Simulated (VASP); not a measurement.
# PbS: single point with PBEsol-based screened hybrid with 25 % exact exchange

Crystal: PbS.

```xyz
2
Lattice="0.0000 2.9854 2.9854 2.9854 0.0000 2.9854 2.9854 2.9854 0.0000" Properties=species:S:1:pos:R:3 pbc="T T T"
Pb    0.0000    0.0000    0.0000
S     2.9854    2.9854    2.9854
```

| Quantity | Value |
| --- | --- |
| Program | VASP 6.6.1 |
| Task | single point |
| Functional | PBEsol-based screened hybrid with 25 % exact exchange |
| Potentials or basis | VASP PAW PBE potentials, release 64 (Pb_d, S) |
| Cutoff | 520 eV |
| k mesh | 4 × 4 × 4 |
| Occupations | fermi-dirac, width 0.05 eV |
| Spin | no spin polarisation |
| Dipole correction | no |
| Grid for exact exchange (PRECFOCK) | Normal |
| Share of exact exchange | 0.25 |
| Further INCAR settings | ALGO = Normal; EDIFF = 1e-06; NBANDS = 17 |
| Screening parameter | 0.207 1/Å |

```json
{
 "Pressure": "-2.1 GPa",
 "Band gap on the k mesh": "0.79 eV"
}
```

Levels at points of the mesh, in eV from the valence-band top:
```tsv
k point	band 6	band 7	band 8	band 9	band 10	band 11	band 12	band 13	band 14	band 15
(0.00, 0.00, 0.00)	-14.94	-6.46	-2.41	-2.41	-2.41	5.94	5.94	5.94	7.45	7.45
(0.50, 0.00, 0.00)	-13.65	-9.57	-2.01	-2.01	0.00	0.79	2.49	2.49	9.34	11.14
(0.50, 0.50, 0.00)	-13.20	-7.70	-5.69	-3.78	-3.78	4.38	6.38	6.47	6.47	12.22
```

Wall time 11 min on 1 thread of Intel(R) Xeon(R) Platinum 8259CL CPU @ 2.50GHz (Skylake/Cascade Lake), with other jobs on the host, peak memory 0.29 GiB.

Caveat: the k points lie up to 0.46 Å⁻¹ apart; the PAW data sets were made with another functional, which shifts forces and pressure a little; spin-orbit coupling is left out, which moves the levels of the heavy elements. A k mesh can miss the band edges.
